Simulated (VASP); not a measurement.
A run of VASP 6.6.1 is set up as follows.

The input INCAR:

```
PREC = Accurate
ENCUT = 500
EDIFF = 1E-6
ISMEAR = -1
SIGMA = 0.08
LREAL = False
LASPH = True
NELM = 120
ALGO = Normal
ISIF = 2
LWAVE = False
LCHARG = False
GGA = PE
NBANDS = 9
GGA_COMPAT = False
```

File KPOINTS:

```
Automatic mesh
0
Gamma
  16 16 14
```

File POSCAR:

```
S
1.0
    2.6804068688      0.0000000000      0.0000000000
   -1.3402034344      2.3213004408      0.0000000000
    0.0000000000      0.0000000000      2.2039525080
S
1
Direct
    0.0000000000      0.0000000000      0.0000000000
```

Potentials or basis: VASP PAW PBE potentials, release 64 (S).

Run with:

```console
$ cat potpaw_PBE.64/S/POTCAR > POTCAR
$ mpirun -np 1 vasp_std > vasp.out
```

(1) What does it give for the band gap on the k mesh?

(2) What does it give for the pressure?

Results:

(1) zero (bands 3 and 4 overlap by 8.21 eV).

(2) 26.8 GPa.

Caveat: the cell stands under pressure.

Cost: the PBE single point behind this took 16 s on one MPI rank of Intel Xeon 8481C. The host was shared with other jobs, which can slow a run.
